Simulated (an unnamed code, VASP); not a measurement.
GaN in VASP and in the unnamed code

Contents of POSCAR:

```
GaN
1.0
    3.2594996520      0.0000000000      0.0000000000
   -1.6297498260      2.8228095022      0.0000000000
    0.0000000000      0.0000000000      5.0368500000
Ga N
2 2
Direct
    0.3333333333      0.6666666667      0.0000000000
    0.6666666667      0.3333333333      0.5000000000
    0.3333333333      0.6666666667      0.3750000000
    0.6666666667      0.3333333333      0.8750000000
```

INCAR.step1

```
PREC = Accurate ; ENCUT = 520
ISMEAR = 0 ; SIGMA = 0.05
LREAL = False ; LASPH = True
NELM = 100 ; NBANDS = 26
GGA = PE ; ALGO = Normal
EDIFF = 1E-4 ; LWAVE = True
LCHARG = False
```

File INCAR.step2:

```
PREC = Accurate ; ENCUT = 520
EDIFF = 1E-6 ; ISMEAR = 0
SIGMA = 0.05 ; LREAL = False
LASPH = True ; NELM = 100
ALGO = Normal ; ISIF = 2
LWAVE = False ; LCHARG = False
METAGGA = R2SCAN ; LMIXTAU = True
NBANDS = 26 ; ISTART = 1
```

File KPOINTS:

```
regular mesh
0
Gamma
  12 12 6
```

Input for the unnamed code:

```yaml
crystal:
  lattice:
    - [3.259499652, 0.0, 0.0]
    - [-1.629749826, 2.8228095022, 0.0]
    - [0.0, 0.0, 5.03685]
  atoms:
    - { symbol: Ga, position: [0.3333333333, 0.6666666667, 0.0] }
    - { symbol: Ga, position: [0.6666666667, 0.3333333333, 0.5] }
    - { symbol: "N", position: [0.3333333333, 0.6666666667, 0.375] }
    - { symbol: "N", position: [0.6666666667, 0.3333333333, 0.875] }
basis:
  ecutwfc: 500
kpoints:
  mp_grid: { grid: [12, 12, 6] }
hamiltonian:
  xc: r2scan
scf:
  occupations: { method: gaussian, width: 0.05 }
output:
  forces: true
  stress: true
  eigenvalues: true
  write_density: true
  write_potential: true
  elf: true
  volumetric_format: npy
```

Change from the starting cell: strain +0.025 along x and y, -0.025 along z, atoms carried along.

Alike in both runs: task single point; functional r2SCAN; k mesh 12 × 12 × 6; occupations gaussian, width 0.05 eV; no spin polarisation.

|  | VASP | unnamed code |
| --- | --- | --- |
| version | VASP 6.6.1 | unnamed code |
| potentials or method | VASP PAW PBE potentials, release 64 (Ga_d, N) | scalar-relativistic, plane waves, PAW |
| plane-wave cutoff (eV) | 520 | 500 |
| valence electrons in the cell | 36 | 36 |

The unnamed code gave:

| Quantity | Value |
| --- | --- |
| gap on the k mesh at the Fermi level (eV) | 2.22 |
| least direct gap on the mesh (eV) | 2.22 |
| pressure (GPa) | -2.6 |
| traceless stress, the component that is largest in VASP (GPa) | 14.54 |
| rms of the force components (eV/Å) | 0.432 |

Problem. Which values does VASP return?

Solution. gap on the k mesh at the Fermi level (eV): 2.21; least direct gap on the mesh (eV): 2.21; pressure (GPa): -1.7; traceless stress, the component that is largest in VASP (GPa): 14.73; rms of the force components (eV/Å): 0.449.

VASP's potentials were made for PBE, not for r2SCAN. Atom by atom the forces differ by 0.017 eV/Å (rms over components).

Time and hardware:

|  | VASP | unnamed code |
| --- | --- | --- |
| wall time | not given | 47 s |
| run on | 1 core | 1 thread |
| processor | Intel Xeon 6975P-C (Granite Rapids) | Intel Xeon at 2.5 GHz (Skylake/Cascade Lake) |
| launch command | `mpirun -np 1 vasp_std > vasp.out` | `dft run input.yaml --threads 1 --pin off --max-ram 2560MiB --backend cpu --events-out ev --progress --plain --runs-dir out` |

Each time is that of a single run on a host shared with other jobs, which can slow it. A run may also have computed things that aren't shown. The unnamed code was a development build.
